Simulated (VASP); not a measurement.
Set up this calculation in VASP 6.6.1, as the native input.

| Property | Result |
| --- | --- |
| Task | single point |
| Functional | LDA |
| Potentials or basis | VASP PAW LDA potentials, release 64 (Ti_sv, N) |
| Cutoff | 600 eV |
| k mesh | 18 × 18 × 18 |
| Occupations | gaussian, width 0.1 eV |
| Spin | no spin polarisation |
| Dipole correction | no |
| Further INCAR settings | ALGO = Normal; EDIFF = 1e-06; NBANDS = 16 |

The structure of TiN lies in POSCAR:

```
TiN
1.0
    0.0000000000      2.0858878504      2.0858878504
    2.0858878504      0.0000000000      2.0858878504
    2.0858878504      2.0858878504      0.0000000000
Ti N
1 1
Direct
    0.0000000000      0.0000000000      0.0000000000
    0.5000000000      0.5000000000      0.5000000000
```

One way to write it, as run:

INCAR

```
PREC     = Accurate       # precision mode
ENCUT    = 600            # plane-wave cutoff, eV
EDIFF    = 1E-6           # SCF threshold, eV
ISMEAR   = 0              # smearing method
SIGMA    = 0.1            # smearing width, eV
LREAL    = False          # projectors in reciprocal space
LASPH    = True           # aspherical terms in the spheres
NELM     = 120            # most SCF steps
ALGO     = Normal         # electronic algorithm
ISIF     = 2              # what is computed and relaxed
LWAVE    = False          # write WAVECAR
LCHARG   = False          # write CHGCAR
GGA      = CA             # functional
NBANDS   = 16             # bands
GGA_COMPAT= False
```

KPOINTS

```
Automatic mesh
0
Gamma
  18 18 18
```

Potentials or basis: VASP PAW LDA potentials, release 64 (Ti_sv, N).

Run with:

```console
$ cat potpaw_LDA.64/Ti_sv/POTCAR potpaw_LDA.64/N/POTCAR > POTCAR
$ mpirun -np 1 vasp_std > vasp.out
```

Results of the run:

```
Pressure               : 1.0 GPa
Band gap on the k mesh : zero (an odd number of electrons rules out a gap without spin polarisation)
```

Caveat: an odd number of electrons without spin polarisation forces a metal; a magnetic or distorted state may lie lower.

It took 28 s on 1 thread of Intel Xeon 8481C, on a shared host, peak memory 0.18 GiB.
